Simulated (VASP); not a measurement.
# Cd4O3 (Pm-3m) in VASP: single point with PBE

Aim: the single point of Cd4O3 with PBE.

All numbers are computed with VASP 6.6.1; they aren't measurements. Logs are shortened: lines on timing, memory, paths and dates and some standing lists are left out, and cuts for length are marked.

## 1. The cell of the first run

Symmetry: Pm-3m, No. 221, cubic system. The conventional cell has a = 4.700 Å, b = 4.700 Å, c = 4.700 Å, α = 90.00°, β = 90.00°, γ = 90.00°. Cd (site symmetry m-3m) has 6 O at 2.35 Å within 3.1 Å. Cd (site symmetry 4/mmm) has 4 O at 2.35 Å within 3.1 Å. Within 3.1 Å of O (site symmetry 4/mmm) lie 6 Cd at 2.35 Å.

## 2. Single point, PBE, collinear spin

Input file INCAR:

```
ALGO = Normal
EDIFF = 1E-6
ENCUT = 600
GGA = PE
GGA_COMPAT = False
ISIF = 2
ISMEAR = -1
ISPIN = 2
LASPH = True
LCHARG = True
LELF = True
LORBIT = 11
LREAL = False
LVHAR = True
LWAVE = False
MAGMOM = 0.5 0.5 0.5 0.5 0 0 0
NBANDS = 46
NELECT = 65.0
NELM = 200
PREC = Accurate
SIGMA = 0.01
```

Input file KPOINTS:

```
k-points
0
Gamma
  1 1 1
```

Input file POSCAR:

```
Cd4O3
1.0
    4.7000000000      0.0000000000      0.0000000000
    0.0000000000      4.7000000000      0.0000000000
    0.0000000000      0.0000000000      4.7000000000
Cd O
4 3
Direct
    0.0000000000      0.0000000000      0.0000000000
    0.0000000000      0.5000000000      0.5000000000
    0.5000000000      0.0000000000      0.5000000000
    0.5000000000      0.5000000000      0.0000000000
    0.5000000000      0.0000000000      0.0000000000
    0.0000000000      0.5000000000      0.0000000000
    0.0000000000      0.0000000000      0.5000000000
```

Potentials or basis: VASP PAW PBE potentials, release 64 (Cd, O).

Launch:

```
> cat potpaw_PBE.64/Cd/POTCAR potpaw_PBE.64/O/POTCAR > POTCAR
> mpirun -np 1 vasp_gam > vasp.out
```

OUTCAR:

```text
EDIFF = 1E-6
   ENCUT = 600
   GGA = PE
   ISIF = 2
   ISMEAR = -1
   ISPIN = 2
   LASPH = True
   LORBIT = 11
   LREAL = False
   NELECT = 65.0
   NELM = 200
   PREC = Accurate

 ion  position               nearest neighbor table
   1  0.000  0.000  0.000-   5 2.35   6 2.35   7 2.35   7 2.35   6 2.35   5 2.35   2 3.32   3 3.32
                             2 3.32   2 3.32   4 3.32   3 3.32   2 3.32   3 3.32   4 3.32   4 3.32
   2  0.000  0.500  0.500-   6 2.35   7 2.35   6 2.35   7 2.35   3 3.32   1 3.32   4 3.32   4 3.32
                             1 3.32   3 3.32   1 3.32   1 3.32   3 3.32   4 3.32   4 3.32   3 3.32
   3  0.500  0.000  0.500-   5 2.35   7 2.35   5 2.35   7 2.35   2 3.32   1 3.32   4 3.32   4 3.32
                             2 3.32   4 3.32   4 3.32   1 3.32   2 3.32   1 3.32   1 3.32   2 3.32
   4  0.500  0.500  0.000-   5 2.35   6 2.35   5 2.35   6 2.35   2 3.32   2 3.32   3 3.32   1 3.32
                             3 3.32   3 3.32   3 3.32   1 3.32   2 3.32   1 3.32   2 3.32   1 3.32
   5  0.500  0.000  0.000-   1 2.35   3 2.35   4 2.35   3 2.35   4 2.35   1 2.35
   6  0.000  0.500  0.000-   1 2.35   2 2.35   4 2.35   2 2.35   1 2.35   4 2.35
   7  0.000  0.000  0.500-   1 2.35   2 2.35   3 2.35   1 2.35   2 2.35   3 2.35

  LATTYP: Found a simple cubic cell.
 ALAT       =     4.7000000000

  Lattice vectors:

 A1 = (   4.7000000000,   0.0000000000,   0.0000000000)
 A2 = (   0.0000000000,   4.7000000000,   0.0000000000)
 A3 = (   0.0000000000,   0.0000000000,   4.7000000000)

Analysis of symmetry for initial positions (statically):
=====================================================================
 Subroutine PRICEL returns:
 Original cell was already a primitive cell.

 Routine SETGRP: Setting up the symmetry group for a
 simple cubic supercell.

 Subroutine GETGRP returns: Found 48 space group operations
 (whereof 48 operations were pure point group operations)
 out of a pool of 48 trial point group operations.

The static configuration has the point symmetry O_h .

Analysis of symmetry for dynamics (positions and initial velocities):
=====================================================================
 Subroutine PRICEL returns:
 Original cell was already a primitive cell.

 Routine SETGRP: Setting up the symmetry group for a
 simple cubic supercell.

 Subroutine GETGRP returns: Found 48 space group operations
 (whereof 48 operations were pure point group operations)
 out of a pool of 48 trial point group operations.

The dynamic configuration has the point symmetry O_h .

Analysis of structural, dynamic, and magnetic symmetry:
=====================================================================
 Subroutine PRICEL returns:
 Original cell was already a primitive cell.

 Routine SETGRP: Setting up the symmetry group for a
 simple cubic supercell.
[... 135 lines left out ...]
  free energy    TOTEN  =       -26.83991777 eV

  energy without entropy =      -26.82082234  energy(sigma->0) =      -26.83037006

 E-fermi :   0.2204     XC(G=0): -11.1812

 val. band max:        0.2134736443   @ k =   0.0000   0.0000   0.0000
 cond. band min:       4.7663132225   @ k =   0.0000   0.0000   0.0000
 fundamental gap:      4.5528395782
 Fermi energy:         0.2204051098

 spin component 1

 k-point     1 :       0.0000    0.0000    0.0000
  band No.  band energies     occupation
      1     -15.7963      1.00000
      2     -15.3318      1.00000
      3     -15.3318      1.00000
      4      -5.8827      1.00000
      5      -5.8388      1.00000
      6      -5.8388      1.00000
[... 36 lines left out ...]
     43      12.9647      0.00000
     44      12.9647      0.00000
 Fermi energy:         0.2204051098

 spin component 2

 k-point     1 :       0.0000    0.0000    0.0000
  band No.  band energies     occupation
      1     -15.3458      1.00000
      2     -14.8585      1.00000
      3     -14.8585      1.00000
      4      -5.8849      1.00000
      5      -5.8421      1.00000
      6      -5.8421      1.00000
[... 36 lines left out ...]
     43      13.0846      0.00000
     44      13.0846      0.00000
 [bands above 44 left out]

------------------------ aborting loop because EDIFF is reached ----------------------------------------

  FORCE on cell =-STRESS in cart. coord.  units (eV):
  Direction    XX          YY          ZZ          XY          YZ          ZX
  --------------------------------------------------------------------------------------
  -------------------------------------------------------------------------------------
  Total       -8.4647790     -8.4647790     -8.4647790      0.0000000     -0.0000000      0.0000000
  in kB     -130.6269038   -130.6269038   -130.6269038      0.0000000     -0.0000000      0.0000000
  external PRESSURE =    -130.6269038 kB  Pullay stress =       0.0000000 kB

 VOLUME and BASIS-vectors are now :
 -----------------------------------------------------------------------------
  energy-cutoff  :      600.00
  volume of cell :      103.82
      direct lattice vectors                 reciprocal lattice vectors
     4.700000000  0.000000000  0.000000000     0.212765957  0.000000000  0.000000000
     0.000000000  4.700000000  0.000000000     0.000000000  0.212765957  0.000000000
     0.000000000  0.000000000  4.700000000     0.000000000  0.000000000  0.212765957

 POSITION                                       TOTAL-FORCE (eV/Angst)
 -----------------------------------------------------------------------------------
      0.00000      0.00000      0.00000         0.000000      0.000000      0.000000
      0.00000      2.35000      2.35000         0.000000      0.000000      0.000000
      2.35000      0.00000      2.35000         0.000000      0.000000      0.000000
      2.35000      2.35000      0.00000         0.000000      0.000000      0.000000
      2.35000      0.00000      0.00000         0.000000      0.000000      0.000000
      0.00000      2.35000      0.00000         0.000000      0.000000      0.000000
      0.00000      0.00000      2.35000         0.000000      0.000000      0.000000
 -----------------------------------------------------------------------------------
    total drift:                                0.000000      0.000000     -0.000000

  FREE ENERGIE OF THE ION-ELECTRON SYSTEM (eV)
  ---------------------------------------------------
  free  energy   TOTEN  =       -26.8399177694 eV

  energy  without entropy=      -26.8208223443  energy(sigma->0) =      -26.83037006

 total charge

# of ion       s       p       d       tot
------------------------------------------
    1        0.087   0.390   9.572  10.049
    2        0.248   0.319   9.556  10.123
    3        0.248   0.319   9.556  10.123
    4        0.248   0.319   9.556  10.123
    5        1.618   3.252   0.000   4.871
    6        1.618   3.252   0.000   4.871
    7        1.618   3.252   0.000   4.871
--------------------------------------------------
tot          5.688  11.102  38.240  55.030

 magnetization (x)

# of ion       s       p       d       tot
------------------------------------------
    1        0.001   0.010  -0.001   0.010
    2       -0.000  -0.003  -0.001  -0.004
    3       -0.000  -0.003  -0.001  -0.004
    4       -0.000  -0.003  -0.001  -0.004
    5        0.003   0.262   0.000   0.265
    6        0.003   0.262   0.000   0.265
    7        0.003   0.262   0.000   0.265
--------------------------------------------------
tot          0.009   0.787  -0.004   0.792
```

OSZICAR:

```text
N       E                     dE             d eps       ncg     rms          rms(c)
DAV:   1     0.870710482997E+03    0.87071E+03   -0.38639E+04   184   0.179E+03
DAV:   2     0.367231091633E+02   -0.83399E+03   -0.73131E+03   222   0.511E+02
DAV:   3    -0.328024456520E+02   -0.69526E+02   -0.66135E+02   232   0.147E+02
DAV:   4    -0.341562967159E+02   -0.13539E+01   -0.13470E+01   208   0.203E+01
DAV:   5    -0.341612798463E+02   -0.49831E-02   -0.49828E-02   192   0.112E+00    0.155E+01
DAV:   6    -0.274398719692E+02    0.67214E+01   -0.25715E+01   184   0.247E+01    0.105E+01
DAV:   7    -0.268991261660E+02    0.54075E+00   -0.25784E+00   196   0.101E+01    0.520E+00
DAV:   8    -0.268629317748E+02    0.36194E-01   -0.12106E+00   196   0.474E+00    0.188E+00
DAV:   9    -0.268420291160E+02    0.20903E-01   -0.51795E-02   196   0.127E+00    0.841E-01
DAV:  10    -0.268392165188E+02    0.28126E-02   -0.24194E-02   208   0.640E-01    0.267E-01
DAV:  11    -0.268398246971E+02   -0.60818E-03   -0.17981E-03   184   0.204E-01    0.105E-01
DAV:  12    -0.268399138107E+02   -0.89114E-04   -0.11394E-04   202   0.613E-02    0.461E-02
DAV:  13    -0.268399170916E+02   -0.32810E-05   -0.14869E-05   196   0.202E-02    0.199E-02
DAV:  14    -0.268399177694E+02   -0.67776E-06   -0.66006E-06   166   0.120E-02
   1 F= -.26839918E+02 E0= -.26830370E+02  d E =-.190954E-01  mag=     1.0000
```

Wall time 32 s (1 thread of Intel Xeon 8481C, shared host); peak memory 0.27 GiB.

Results:

```
Free energy                                           : -26.8399 eV
Net moment                                            : 1.00 μB per cell
Site moments                                          : Cd +0.01, -0.00 (each value once); O +0.27 μB
Valence electrons inside the program's atomic spheres : Cd 10.05, 10.12 (each value once); O 4.87
```

Caveat: the k points lie up to 1.34 Å⁻¹ apart, too coarse for converged energies, forces and pressures; the cell carries a net charge on a neutralising background, which shifts energy and pressure; the cell is charged against a uniform background, so pressure and absolute levels hang on convention; semilocal functionals underestimate gaps, and a narrow one can read as zero.
